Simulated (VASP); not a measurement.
A run of VASP 6.6.1 is set up as follows.

INCAR

```
  PREC = Accurate
  ENCUT = 500
  EDIFF = 1E-7
  ISMEAR = -1
  SIGMA = 0.05
  LREAL = False
  LASPH = True
  NELM = 120
  ALGO = Normal
  ISIF = 3
  LWAVE = False
  LCHARG = False
  GGA = RE
  IBRION = 2
  NSW = 80
  EDIFFG = -0.02
  GGA_COMPAT = False
  NELMIN = 4
```

File KPOINTS:

```
Automatic mesh
0
Gamma
  8 8 8
```

Contents of POSCAR:

```
AlAs
1.0
    0.0000000000      2.8304000000      2.8304000000
    2.8304000000      0.0000000000      2.8304000000
    2.8304000000      2.8304000000      0.0000000000
As Al
1 1
Direct
    0.7500000000      0.7500000000      0.7500000000
    0.0000000000      0.0000000000      0.0000000000
```

Potentials or basis: VASP PAW PBE potentials, release 64 (As, Al).

The run is started by

```sh
$ cat potpaw_PBE.64/As/POTCAR potpaw_PBE.64/Al/POTCAR > POTCAR
$ mpirun -np 1 vasp_std > vasp.out
```

Problem. Estimate the band gap on the k mesh.

Solution. 1.58 eV (least direct gap 1.74 eV).

Problem. Predict the relaxed cell.

Solution. a = 4.075 Å, b = 4.075 Å, c = 4.075 Å, α = 60.00°, β = 60.00°, γ = 60.00°.

Problem. Predict the relaxed volume.

Solution. 23.92 Å³/atom.

Problem. What does it give for the space group after relaxing (to 0.1 Å)?

Solution. F-43m (No. 216).

Final structure:
```
CELL_PARAMETERS angstrom
0.00000 2.88118 2.88118
2.88118 0.00000 2.88118
2.88118 2.88118 0.00000
ATOMIC_POSITIONS crystal
As 0.75000 0.75000 0.75000
Al 0.00000 0.00000 0.00000
```

Caveat: the PAW data sets were made with another functional, which shifts forces and pressure a little. revPBE gives volumes clearly too large for solids.

Timing: the revPBE cell relaxation behind this (2 atoms in its input) took 13 s of wall time on one MPI rank of AMD EPYC 9R45 (Zen 5). The host was shared with other jobs, which can slow a run.
